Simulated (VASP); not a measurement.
## C: single point with r2SCAN

C:

```
C
1.0
     0.00000    1.78337    1.78337
     1.78337    0.00000    1.78337
     1.78337    1.78337    0.00000
C
2
Cartesian
  2.6751 2.6751 2.6751
  1.7834 1.7834 1.7834
```

* Program: VASP 6.6.1
* Task: single point
* Functional: r2SCAN
* Potentials or basis: VASP PAW PBE potentials, release 64 (C)
* Cutoff: 660 eV
* k mesh: 8 × 8 × 8
* Occupations: gaussian, width 0.1 eV
* Spin: no spin polarisation
* Dipole correction: no
* Further INCAR settings: ALGO = Normal; EDIFF = 1e-06; NBANDS = 11

| Property | Result |
| --- | --- |
| Pressure | -2.3 GPa |
| Band gap on the k mesh | 4.33 eV (least direct gap 5.84 eV) |

Levels at points of the mesh, in eV from the valence-band top:
```
           k point  band 1  band 2  band 3  band 4  band 5  band 6  band 7  band 8  band 9
(0.00, 0.00, 0.00)  -22.69    0.00    0.00    0.00    5.84    5.84    5.84   13.82   20.40
(0.50, 0.00, 0.00)  -16.75  -14.04   -2.98   -2.98    8.88    8.88    9.13   16.70   23.20
(0.50, 0.50, 0.00)  -13.59  -13.59   -6.66   -6.66    5.00    5.00   17.87   17.87   24.61
```

Wall time 16 s on 1 thread of Intel Xeon 8259CL, on a shared host, peak memory 0.13 GiB.

Caveat: the PAW data sets were made with another functional, which shifts forces and pressure a little. r2SCAN opens gaps a little over a GGA but as a rule still falls short of measured ones.
